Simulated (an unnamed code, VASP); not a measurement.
**Cu: VASP beside the unnamed code**

INCAR

```
  PREC = Accurate
  ENCUT = 520
  EDIFF = 1E-6
  ISMEAR = 0
  SIGMA = 0.15
  LREAL = F
  LASPH = T
  NELM = 60
  ALGO = Fast
  ISIF = 2
  LWAVE = F
  LCHARG = F
  GGA = PS
  NBANDS = 18
```

The input KPOINTS:

```
Automatic mesh
0
Gamma
  24 24 12
```

POSCAR

```
Cu
1.0
    2.7368244034      0.0000000000      0.0000000000
   -1.3684122017      2.3701594590      0.0000000000
    0.0000000000      0.0000000000      4.1125710000
Cu
2
Direct
    0.3333333333      0.6666666667      0.2500000000
    0.6666666667      0.3333333333      0.7500000000
```

Input for the unnamed code:

```yaml
crystal:
  lattice:
    - [2.7368244034, 0.0, 0.0]
    - [-1.3684122017, 2.370159459, 0.0]
    - [0.0, 0.0, 4.112571]
  atoms:
    - { symbol: Cu, position: [0.3333333333, 0.6666666667, 0.25] }
    - { symbol: Cu, position: [0.6666666667, 0.3333333333, 0.75] }
basis:
  ecutwfc: 420
kpoints:
  mp_grid: { grid: [24, 24, 12] }
hamiltonian:
  xc: pbesol
scf:
  occupations: { method: gaussian, width: 0.15 }
output:
  forces: true
  stress: true
  eigenvalues: true
```

Change from the starting cell: strain +0.080 along x and y, +0.000 along z, atoms carried along.

Alike in both runs: task single point; functional PBEsol; k mesh 24 × 24 × 12; occupations gaussian, width 0.15 eV; no spin polarisation.

|  | VASP | unnamed code |
| --- | --- | --- |
| version | VASP 6.6.1 | unnamed code |
| potentials or method | VASP PAW PBE potentials, release 64 (Cu) | scalar-relativistic, plane waves, PAW |
| plane-wave cutoff (eV) | 520 | 420 |
| valence electrons in the cell | 22 | 38 |

|  | VASP | unnamed code | unnamed code less VASP |
| --- | --- | --- | --- |
| gap on the k mesh at the Fermi level (eV) | none | none | - |
| pressure (GPa) | -16.6 | -17.3 | -0.66 |
| traceless stress, the component that is largest in VASP (GPa) | 5.08 | 5.13 | +0.050 |

VASP's potentials were made for PBE, not for PBEsol. A gap of «none» marks a metal or a gap that the smearing closes. The functional is the same, so the differences come from potentials, cutoffs and numerics. VASP's potentials hold 22 valence electrons a cell and the unnamed code's 38, so a difference there can come from the potentials and not from the codes.

Cost of the runs:

- unnamed code: 18 s of wall time on 1 thread of an Arm Neoverse N1, started by `dft run input.yaml --threads 1 --pin off --max-ram 2560MiB --backend cpu --events-out ev --progress --plain --runs-dir out`.

Each time is that of a single run on a shared host, so it is rough. A time includes anything else that the run computed. The unnamed code was a development build.
